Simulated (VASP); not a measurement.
# VSi16C15 (a cell with a defect) in VASP: electric field gradients with PBE

Aim: the electric field gradients of VSi16C15 (a cell with a defect) with PBE.

Everything below comes from runs of VASP 6.6.1. Logs are shortened: lines on timing, memory, paths and dates and some standing lists are left out, and cuts for length are marked.

## Step 1: The cell of the first run

The cell holds a defect, 32 atoms: a = 6.152 Å, b = 6.152 Å, c = 10.096 Å, α = 90.00°, β = 90.00°, γ = 120.00°.

## Step 2: Electric field gradients, PBE

The input, INCAR:

```
PREC = Accurate
ENCUT = 520
EDIFF = 1E-8
ISMEAR = -1
SIGMA = 0.01
LREAL = F
LASPH = T
NELM = 120
ALGO = Normal
ISIF = 2
LWAVE = F
LCHARG = F
GGA = PE
LEFG = T
NELECT = 136.0
NBANDS = 90
GGA_COMPAT = F
```

The input, KPOINTS:

```
regular mesh
0
Gamma
  4 4 2
```

The input, POSCAR:

```
VSi16C15
1.0
    6.1520000000      0.0000000000      0.0000000000
   -3.0760000000      5.3277882840      0.0000000000
    0.0000000000      0.0000000000     10.0960000000
Si V C
16 1 15
Direct
    0.1666666666      0.3333333334      0.0000000000
    0.1666666666      0.3333333334      0.5000000000
    0.1666666666      0.8333333334      0.0000000000
    0.1666666666      0.8333333334      0.5000000000
    0.6666666666      0.3333333334      0.0000000000
    0.6666666666      0.3333333334      0.5000000000
    0.6666666666      0.8333333334      0.0000000000
    0.6666666666      0.8333333334      0.5000000000
    0.3333333334      0.1666666666      0.2500000000
    0.3333333334      0.1666666666      0.7500000000
    0.3333333334      0.6666666666      0.2500000000
    0.3333333334      0.6666666666      0.7500000000
    0.8333333334      0.1666666666      0.2500000000
    0.8333333334      0.1666666666      0.7500000000
    0.8333333334      0.6666666666      0.2500000000
    0.8333333334      0.6666666666      0.7500000000
    0.1666666666      0.3333333334      0.1925000000
    0.1666666666      0.3333333334      0.6925000000
    0.1666666666      0.8333333334      0.1925000000
    0.1666666666      0.8333333334      0.6925000000
    0.6666666666      0.3333333334      0.1925000000
    0.6666666666      0.3333333334      0.6925000000
    0.6666666666      0.8333333334      0.1925000000
    0.6666666666      0.8333333334      0.6925000000
    0.3333333334      0.1666666666      0.4425000000
    0.3333333334      0.1666666666      0.9425000000
    0.3333333334      0.6666666666      0.4425000000
    0.3333333334      0.6666666666      0.9425000000
    0.8333333334      0.1666666666      0.4425000000
    0.8333333334      0.1666666666      0.9425000000
    0.8333333334      0.6666666666      0.4425000000
    0.8333333334      0.6666666666      0.9425000000
```

Potentials or basis: VASP PAW PBE potentials, release 64 (Si, V_sv, C).

Command:

```bash
> cat potpaw_PBE.64/Si/POTCAR potpaw_PBE.64/V_sv/POTCAR potpaw_PBE.64/C/POTCAR > POTCAR
> mpirun -np 1 vasp_std > vasp.out
```

OUTCAR:

```text
PREC = Accurate
   ENCUT = 520
   EDIFF = 1E-8
   ISMEAR = -1
   LREAL = F
   LASPH = T
   NELM = 120
   ISIF = 2
   GGA = PE
   NELECT = 136.0

 ion  position               nearest neighbor table
   1  0.167  0.333  0.000-  28 1.87  30 1.87  26 1.87  17 1.94   3 3.08   7 3.08   3 3.08   7 3.08
                             5 3.08   5 3.08  12 3.09  11 3.09  14 3.09  13 3.09  10 3.09   9 3.09
   2  0.167  0.333  0.500-  27 1.87  29 1.87  25 1.87  18 1.94   4 3.08   8 3.08   4 3.08   8 3.08
                             6 3.08   6 3.08  12 3.09  11 3.09  14 3.09  13 3.09  10 3.09   9 3.09
   3  0.167  0.833  0.000-  26 1.87  32 1.87  28 1.87  19 1.94   1 3.08   5 3.08   1 3.08   5 3.08
                             7 3.08   7 3.08  10 3.09   9 3.09  16 3.09  15 3.09  12 3.09  11 3.09
   4  0.167  0.833  0.500-  25 1.87  31 1.87  27 1.87  20 1.94   2 3.08   6 3.08   2 3.08   6 3.08
                             8 3.08   8 3.08  10 3.09   9 3.09  16 3.09  15 3.09  12 3.09  11 3.09
   5  0.667  0.333  0.000-  32 1.87  26 1.87  30 1.87  21 1.94   3 3.08   7 3.08   7 3.08   3 3.08
                             1 3.08   1 3.08  16 3.09  15 3.09  10 3.09   9 3.09  14 3.09  13 3.09
   6  0.667  0.333  0.500-  31 1.87  25 1.87  29 1.87  22 1.94   4 3.08   8 3.08   8 3.08   4 3.08
                             2 3.08   2 3.08  16 3.09  15 3.09  10 3.09   9 3.09  14 3.09  13 3.09
   7  0.667  0.833  0.000-  30 1.87  28 1.87  32 1.87  23 1.94   1 3.08   5 3.08   5 3.08   1 3.08
                             3 3.08   3 3.08  14 3.09  13 3.09  12 3.09  11 3.09  16 3.09  15 3.09
   8  0.667  0.833  0.500-  29 1.87  27 1.87  31 1.87  24 1.94   2 3.08   6 3.08   6 3.08   2 3.08
                             4 3.08   4 3.08  14 3.09  13 3.09  12 3.09  11 3.09  16 3.09  15 3.09
   9  0.333  0.167  0.250-  19 1.87  21 1.87  17 1.87  25 1.94  11 3.08  15 3.08  11 3.08  15 3.08
[... 17 lines left out ...]
  19  0.167  0.833  0.193-   9 1.87  15 1.87  11 1.87   3 1.94
  20  0.167  0.833  0.693-  10 1.87  16 1.87  12 1.87   4 1.94
  21  0.667  0.333  0.193-  15 1.87   9 1.87  13 1.87   5 1.94
  22  0.667  0.333  0.693-  16 1.87  10 1.87  14 1.87   6 1.94
[... 8 lines left out ...]
  31  0.833  0.667  0.443-   6 1.87   4 1.87   8 1.87  15 1.94
  32  0.833  0.667  0.943-   5 1.87   3 1.87   7 1.87  16 1.94

  LATTYP: Found a hexagonal cell.
 ALAT       =     6.1520000000
 C/A-ratio  =     1.6410923277

  Lattice vectors:

 A1 = (   6.1520000000,   0.0000000000,   0.0000000000)
 A2 = (  -3.0760000000,   5.3277882840,   0.0000000000)
 A3 = (   0.0000000000,   0.0000000000,  10.0960000000)

Analysis of symmetry for initial positions (statically):
=====================================================================
 Subroutine PRICEL returns:
 Original cell was already a primitive cell.

 Routine SETGRP: Setting up the symmetry group for a
 hexagonal supercell.

 Subroutine GETGRP returns: Found  6 space group operations
 (whereof  2 operations were pure point group operations)
 out of a pool of 24 trial point group operations.

The static configuration has the point symmetry C_1h.
 The point group associated with its full space group is C_3v.

Analysis of symmetry for dynamics (positions and initial velocities):
=====================================================================
 Subroutine PRICEL returns:
 Original cell was already a primitive cell.

 Routine SETGRP: Setting up the symmetry group for a
 hexagonal supercell.

 Subroutine GETGRP returns: Found  6 space group operations
 (whereof  2 operations were pure point group operations)
 out of a pool of 24 trial point group operations.

The dynamic configuration has the point symmetry C_1h.
 The point group associated with its full space group is C_3v.

 Subroutine INISYM returns: Found  6 space group operations
 (whereof  2 operations are pure point group operations),
 and found     1 'primitive' translations

----------------------------------------------------------------------------------------

                                     Primitive cell

  volume of cell :     330.9121

  direct lattice vectors                    reciprocal lattice vectors
     6.152000000  0.000000000  0.000000000     0.162548765  0.093847573  0.000000000
    -3.076000000  5.327788284  0.000000000     0.000000000  0.187695146  0.000000000
     0.000000000  0.000000000 10.096000000     0.000000000  0.000000000  0.099049128

  length of vectors
     6.152000000  6.152000000 10.096000000     0.187695146  0.187695146  0.099049128

  position of ions in fractional coordinates (direct lattice)
     0.166666667  0.333333333  0.000000000
     0.166666667  0.333333333  0.500000000
     0.166666667  0.833333333  0.000000000
     0.166666667  0.833333333  0.500000000
     0.666666667  0.333333333  0.000000000
[... 120 lines left out ...]
   NSW    =      0    number of steps for IOM
   IBRION =     -1    ionic relax: 0-MD 1-quasi-New 2-CG
   NFREE  =      0    steps in history (QN), initial steepest desc. (CG)
   ISIF   =      2    stress and relaxation
   ISYM   =      2    0-nonsym 1-usesym 2-fastsym
   POTIM  = 0.5000    time-step for ionic-motion
   TEBEG  =    0.0;   TEEND  =   0.0 temperature during run
   PSTRESS=    0.0 pullay stress
   NELECT =     136.0000    total number of electrons
   NUPDOWN=      -1.0000    fix difference up-down
   EMIN   =  10.00;   EMAX   =-10.00  energy-range for DOS
   EFERMI =   0.00;   METHOD = LEGACY
   ISMEAR =    -1;   SIGMA  =   0.01  broadening in eV -4-tet -1-fermi 0-gaus
   EFERMI_NEDOS =   21; number of points for ismear=-14 and -15
   IALGO  =     38    algorithm
   IMIX   =      4    mixing-type and parameters
     AMIX     =   0.40;   BMIX     =  1.00
     AMIX_MAG =   1.60;   BMIX_MAG =  1.00
  volume/ion in A,a.u.               =      10.34        69.78
  Fermi-wavevector in a.u.,A,eV,Ry     =   1.217167  2.300113 20.156978  1.481496
  Thomas-Fermi vector in A             =   2.352497
   LORBIT       =      0    0 simple, 1 ext, 2 COOP (PROOUT), +10 PAW based schemes
   GGA     = PE    functional components
   LHFCALC =     F    Hartree Fock is set to
   AEXX    =    0.0000 exact exchange contribution
   IVDW    =     0    specifies the selected vdW correction
   LEPSILON=     F    determine dielectric tensor
   LRPA    =     F    only Hartree local field effects (RPA)
 non-spin polarized calculation
  energy-cutoff  :      520.00
  volume of cell :      330.91
 maximum number of plane-waves:      8977
 NGX is ok and might be reduce to    48

 number of electron     135.9999998 magnetization

 Free energy of the ion-electron system (eV)
  ---------------------------------------------------
  ext. energy  EPLUGINS =         0.00000000
  ---------------------------------------------------
  free energy    TOTEN  =      -232.73063954 eV

  energy without entropy =     -232.73015364  energy(sigma->0) =     -232.73039659

 E-fermi :   8.6427     XC(G=0): -11.4364

 val. band max:        8.5958884139   @ k =   0.2500   0.2500   0.5000
 cond. band min:       8.6873717317   @ k =   0.2500   0.2500   0.5000
 fundamental gap:      0.0914833177
 Fermi energy:         8.6427176307

 k-point     1 :       0.0000    0.0000    0.0000
  band No.  band energies     occupation
      1     -53.3255      2.00000
      2     -27.6556      2.00000
      3     -27.6556      2.00000
      4     -27.6102      2.00000
      5      -6.9354      2.00000
      6      -5.8341      2.00000
[... 653 lines left out ...]
     79      13.4806      0.00000
     80      13.8043      0.00000
 [bands above 80 left out]

------------------------ aborting loop because EDIFF is reached ----------------------------------------

  FORCE on cell =-STRESS in cart. coord.  units (eV):
  Direction    XX          YY          ZZ          XY          YZ          ZX
  --------------------------------------------------------------------------------------
  -------------------------------------------------------------------------------------
  Total       35.0160454     35.0160454     16.9706704      0.0000000     -0.0000000      0.0000000
  in kB      169.5372176    169.5372176     82.1669100      0.0000000     -0.0000000      0.0000000
  external PRESSURE =     140.4137818 kB  Pullay stress =       0.0000000 kB

 VOLUME and BASIS-vectors are now :
 -----------------------------------------------------------------------------
  energy-cutoff  :      520.00
  volume of cell :      330.91
      direct lattice vectors                 reciprocal lattice vectors
     6.152000000  0.000000000  0.000000000     0.162548765  0.093847573  0.000000000
    -3.076000000  5.327788284  0.000000000     0.000000000  0.187695146  0.000000000
     0.000000000  0.000000000 10.096000000     0.000000000  0.000000000  0.099049128

 POSITION                                       TOTAL-FORCE (eV/Angst)
 -----------------------------------------------------------------------------------
     -0.00000      1.77593      0.00000         0.000000      0.000000     -9.605647
     -0.00000      1.77593      5.04800         0.000000      0.000000      1.151090
     -1.53800      4.43982      0.00000        -0.140029     -0.080846      0.503099
     -1.53800      4.43982      5.04800        -0.262873     -0.151770      0.646397
      3.07600      1.77593      0.00000         0.000000      0.161692      0.503099
      3.07600      1.77593      5.04800         0.000000      0.303540      0.646397
[... 24 lines left out ...]
      3.07600      3.55186      4.46748         0.000000      0.000000     -0.835783
      3.07600      3.55186      9.51548         0.000000      0.000000     -0.595953
 -----------------------------------------------------------------------------------
    total drift:                                0.000000      0.000000     -0.002264

  FREE ENERGIE OF THE ION-ELECTRON SYSTEM (eV)
  ---------------------------------------------------
  free  energy   TOTEN  =      -232.7306395387 eV

  energy  without entropy=     -232.7301536434  energy(sigma->0) =     -232.73039659

 Electric field gradients (V/A^2)
---------------------------------------------------------------------
 ion       V_xx      V_yy      V_zz      V_xy      V_xz      V_yz
---------------------------------------------------------------------
   1      24.810    24.810   -49.621    -0.000     0.000    -0.000
   2      -7.341    -7.341    14.683    -0.000     0.000    -0.000
   3     -10.880    -9.653    20.533    -1.062    -0.973    -0.562
   4      -9.460    -6.628    16.088    -2.453    -2.365    -1.366
   5      -9.040   -11.493    20.533    -0.000     0.000     1.123
   6      -5.212   -10.876    16.088    -0.000     0.000     2.731
[... 24 lines left out ...]
  31      -1.820    -1.821     3.641    -0.000     0.000    -0.000
  32      -1.678    -1.678     3.356    -0.000     0.000    -0.000
---------------------------------------------------------------------

 Electric field gradients after diagonalization (V/A^2)
 (convention: |V_zz| > |V_xx| > |V_yy|)
----------------------------------------------------------------------
 ion       V_xx      V_yy      V_zz     asymmetry (V_yy - V_xx)/ V_zz
----------------------------------------------------------------------
   1      24.810    24.810   -49.621       0.000
   2      -7.341    -7.341    14.683       0.000
   3     -11.532    -9.040    20.572       0.121
   4     -11.150    -5.212    16.361       0.363
   5     -11.532    -9.040    20.572       0.121
   6     -11.150    -5.212    16.361       0.363
[... 24 lines left out ...]
  31      -1.821    -1.820     3.641       0.000
  32      -1.678    -1.678     3.356       0.000
----------------------------------------------------------------------

           NMR quadrupolar parameters

 Cq : quadrupolar parameter    Cq=e*Q*V_zz/h
 eta: asymmetry parameters     (V_yy - V_xx)/ V_zz
 Q  : nuclear electric quadrupole moment in mb (millibarn)
----------------------------------------------------------------------
 ion       Cq(MHz)       eta       Q (mb)
----------------------------------------------------------------------
   1      -0.120       0.000       1.000
   2       0.036       0.000       1.000
   3       0.050       0.121       1.000
   4       0.040       0.363       1.000
   5       0.050       0.121       1.000
   6       0.040       0.363       1.000
[... 24 lines left out ...]
  31       0.009       0.000       1.000
  32       0.008       0.000       1.000
----------------------------------------------------------------------
```

Run time: 11 min. Hardware: 1 thread of Oxide Virtual Turin-like, shared host; peak memory 0.49 GiB.

What came out:

* Free energy: -232.7306 eV
* Largest force: 13.098 eV/Å
* Largest electric field gradient by atom: Si -49.6, +14.7, +20.6, +16.4, -34.5, +24.4, +10.9, +17.2 (each value once); V +10.1; C +3.1, +20.6, +6.8, +14.4, +12.9, +3.6, +3.4 (each value once) V/Å²

Forces on the atoms (eV/Å):
```
Si    0.000   0.000  -9.606
Si    0.000   0.000   1.151
Si   -0.140  -0.081   0.503
Si   -0.263  -0.152   0.646
Si    0.000   0.162   0.503
Si    0.000   0.304   0.646
Si    0.140  -0.081   0.503
Si    0.263  -0.152   0.646
Si   10.469  -6.044   5.041
Si   -0.178   0.103   0.392
Si    0.000  12.089   5.041
Si    0.000  -0.206   0.392
Si  -10.469  -6.044   5.041
Si    0.178   0.103   0.392
Si    0.000   0.000   1.138
Si    0.000   0.000   0.673
V     0.000   0.000  -2.879
C     0.000   0.000  -0.759
C    -0.576  -0.333  -1.179
C     0.065   0.037  -0.613
C     0.000   0.665  -1.179
C     0.000  -0.075  -0.613
C     0.576  -0.333  -1.179
C    -0.065   0.037  -0.613
C    -0.060   0.035  -0.457
C     0.445  -0.257  -0.430
C     0.000  -0.069  -0.457
C     0.000   0.514  -0.430
C     0.060   0.035  -0.457
C    -0.445  -0.257  -0.430
C     0.000   0.000  -0.836
C     0.000   0.000  -0.596
```

Electric field gradients, principal values (V/Å²):
| atom | least | middle | greatest (by size) |
| --- | --- | --- | --- |
| 1 Si | 24.810 | 24.810 | -49.621 |
| 2 Si | -7.341 | -7.341 | 14.683 |
| 3 Si | -9.040 | -11.532 | 20.572 |
| 4 Si | -5.212 | -11.150 | 16.361 |
| 5 Si | -9.040 | -11.532 | 20.572 |
| 6 Si | -5.212 | -11.150 | 16.361 |
| 7 Si | -9.040 | -11.532 | 20.572 |
| 8 Si | -5.212 | -11.150 | 16.361 |
| 9 Si | 6.527 | 28.011 | -34.538 |
| 10 Si | -11.393 | -12.982 | 24.375 |
| 11 Si | 6.528 | 28.011 | -34.538 |
| 12 Si | -11.393 | -12.982 | 24.375 |
| 13 Si | 6.528 | 28.011 | -34.538 |
| 14 Si | -11.393 | -12.982 | 24.375 |
| 15 Si | -5.453 | -5.453 | 10.905 |
| 16 Si | -8.600 | -8.600 | 17.200 |
| 17 V | -5.030 | -5.041 | 10.071 |
| 18 C | -1.555 | -1.556 | 3.111 |
| 19 C | -8.157 | -12.411 | 20.568 |
| 20 C | -2.800 | -3.969 | 6.769 |
| 21 C | -8.157 | -12.411 | 20.568 |
| 22 C | -2.800 | -3.969 | 6.769 |
| 23 C | -8.157 | -12.410 | 20.568 |
| 24 C | -2.800 | -3.969 | 6.769 |
| 25 C | -6.128 | -8.313 | 14.441 |
| 26 C | -5.365 | -7.517 | 12.882 |
| 27 C | -6.128 | -8.313 | 14.441 |
| 28 C | -5.365 | -7.517 | 12.882 |
| 29 C | -6.128 | -8.313 | 14.441 |
| 30 C | -5.365 | -7.517 | 12.882 |
| 31 C | -1.820 | -1.821 | 3.641 |
| 32 C | -1.678 | -1.678 | 3.356 |

Caveat: the cell carries a net charge on a neutralising background, which shifts energy and pressure; the cell is charged against a uniform background, so pressure and absolute levels hang on convention; without QUAD_EFG the Cq values of the log hold for a quadrupole moment of 1 mb, not for the nuclei.
